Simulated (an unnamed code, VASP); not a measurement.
Given: the input of a run of the unnamed code on FeO.

input.yaml

```yaml
crystal:
  lattice:
    - [2.90290551, 0.0, 0.0]
    - [-1.45145275, 2.51398992, 0.0]
    - [0.0, 0.0, 2.83309195]
  atoms:
    - { symbol: Fe, position: [0.011593, 0.004496, -0.018671], spin: 3.0 }
    - { symbol: O, position: [0.645766, 0.327962, 0.507437] }
hamiltonian:
  xc: pbe
  pseudopotentials: { kind: paw }
magnetization:
  spin_polarized: true
kpoints:
  mp_grid: { grid: [10, 10, 9] }
scf:
  occupations: { method: fermi_dirac, width: 0.05 }
output:
  forces: true
  stress: true
  eigenvalues: true
```

Potentials or basis: unnamed-code PAW.

The run is started by

```sh
$ dft run input.yaml --threads 1 --pin off --max-ram 3584MiB --backend cpu --events-out ev --progress --plain --runs-dir out
```

Problem. Translate it to VASP 6.6.1. Potentials there: VASP PAW PBE potentials, release 64 (Fe, O).

Solution. As run (the cutoff follows the program's own potentials):

The input INCAR:

```
  PREC = Accurate
  ENCUT = 520
  EDIFF = 1E-6
  ISMEAR = -1
  SIGMA = 0.05
  LREAL = False
  LASPH = True
  NELM = 150
  ALGO = Normal
  ISIF = 2
  LWAVE = False
  LCHARG = False
  ISPIN = 2
  MAGMOM = 3 0
  LORBIT = 11
  LMAXMIX = 4
  GGA = PE
  NBANDS = 18
```

KPOINTS

```
regular mesh
0
Gamma
  10 10 9
```

Contents of POSCAR:

```
FeO
1.0
    2.9029055100      0.0000000000      0.0000000000
   -1.4514527500      2.5139899200      0.0000000000
    0.0000000000      0.0000000000      2.8330919500
Fe O
1 1
Direct
    0.0115930000      0.0044960000     -0.0186710000
    0.6457660000      0.3279620000      0.5074370000
```

Potentials or basis: VASP PAW PBE potentials, release 64 (Fe, O).

The run is started by

```console
$ cat potpaw_PBE.64/Fe/POTCAR potpaw_PBE.64/O/POTCAR > POTCAR
$ mpirun -np 1 vasp_std > vasp.out
```

Both were run:

|  | VASP | unnamed code | unnamed code less VASP |
| --- | --- | --- | --- |
| gap on the k mesh at the Fermi level (eV) | none | none | - |
| pressure (GPa) | -9.3 | -9.3 | -0.01 |
| traceless stress, the component that is largest in VASP (GPa) | -3.21 | -2.91 | +0.299 |
| rms of the force components (eV/Å) | 0.252 | 0.244 | -0.0079 |
| net moment per atom (μB) | 2.00 | 2.00 | 0.000 |
| size of the moment on the site where the two differ most (μB) | 3.58 | 3.41 | -0.171 |

Site moments also hang on the region over which each program counts them. Atom by atom the forces differ by 0.008 eV/Å (rms over components). A gap of «none» marks a metal or a gap that the smearing closes. VASP's potentials hold 14 valence electrons a cell and the unnamed code's 22, so a difference there can come from the potentials and not from the codes.

Run times:

- unnamed code: 26 s of wall time on 1 thread of an Intel Xeon at 2.3 GHz, started by `dft run input.yaml --threads 1 --pin off --max-ram 3584MiB --backend cpu --events-out ev --progress --plain --runs-dir out`.

Each run was timed once on a host shared with other jobs, which can slow it. A run may also have computed things that aren't shown. The unnamed code was a development build. These times show the scale of the cost.
